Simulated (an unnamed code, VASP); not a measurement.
## BeZn15O16 in VASP and in the unnamed code

```
CELL_PARAMETERS angstrom
6.49862 0.00000 0.00000
-3.24931 5.62797 0.00000
0.00000 0.00000 10.41142
ATOMIC_POSITIONS crystal
Be 0.16667 0.33333 0.25000
Zn 0.16667 0.33333 0.75000
Zn 0.16667 0.83333 0.25000
Zn 0.16667 0.83333 0.75000
Zn 0.66667 0.33333 0.25000
Zn 0.66667 0.33333 0.75000
Zn 0.66667 0.83333 0.25000
Zn 0.66667 0.83333 0.75000
Zn 0.33333 0.16667 0.00000
Zn 0.33333 0.16667 0.50000
Zn 0.33333 0.66667 0.00000
Zn 0.33333 0.66667 0.50000
Zn 0.83333 0.16667 0.00000
Zn 0.83333 0.16667 0.50000
Zn 0.83333 0.66667 0.00000
Zn 0.83333 0.66667 0.50000
O 0.33333 0.16667 0.18951
O 0.33333 0.16667 0.68951
O 0.33333 0.66667 0.18951
O 0.33333 0.66667 0.68951
O 0.83333 0.16667 0.18951
O 0.83333 0.16667 0.68951
O 0.83333 0.66667 0.18951
O 0.83333 0.66667 0.68951
O 0.16667 0.33333 0.43950
O 0.16667 0.33333 0.93951
O 0.16667 0.83333 0.43950
O 0.16667 0.83333 0.93951
O 0.66667 0.33333 0.43950
O 0.66667 0.33333 0.93951
O 0.66667 0.83333 0.43950
O 0.66667 0.83333 0.93951
```

Alike in both runs: task electric field gradients; functional PBE; k mesh 3 × 3 × 2; occupations fermi-dirac, width 0.01 eV; no spin polarisation.

```csv
,VASP,unnamed code
version,VASP 6.6.1,unnamed code
potentials or method,"VASP PAW PBE potentials, release 64 (Be, Zn, O)","plane-wave PAW, scalar-relativistic"
plane-wave cutoff (eV),520,420
valence electrons in the cell,278,278
```

```csv
,VASP,unnamed code,unnamed code less VASP
gap on the k mesh at the Fermi level (eV),0.89,0.91,+0.015
pressure (GPa),3.0,2.0,-0.98
"traceless stress, the component that is largest in VASP (GPa)",1.17,1.12,-0.056
rms of the force components (eV/Å),0.483,0.472,-0.0110
size of Vzz on the site where it differs most (V/Å²),1.8,2.3,+0.44
```

Atom by atom the forces differ by 0.011 eV/Å (rms over components). The functional is the same, so the differences come from potentials, cutoffs and numerics.

Time and hardware:

|  | VASP | unnamed code |
| --- | --- | --- |
| wall time | not given | 65 s |
| run on | 1 MPI rank | 1 thread |
| processor | AMD EPYC 7R13 (Zen 3) | Arm Neoverse V2 |
| GPUs | 1 NVIDIA H100 GPU | none |
| launch command | `mpirun -np 1 vasp_std > vasp.out` | `dft run input.yaml --threads 1 --pin off --max-ram 3072MiB --backend cpu --events-out ev --progress --plain --runs-dir out` |

Each run was timed once on a host shared with other jobs, which can slow it. A run may also have computed things that aren't shown. The unnamed code was a development build.
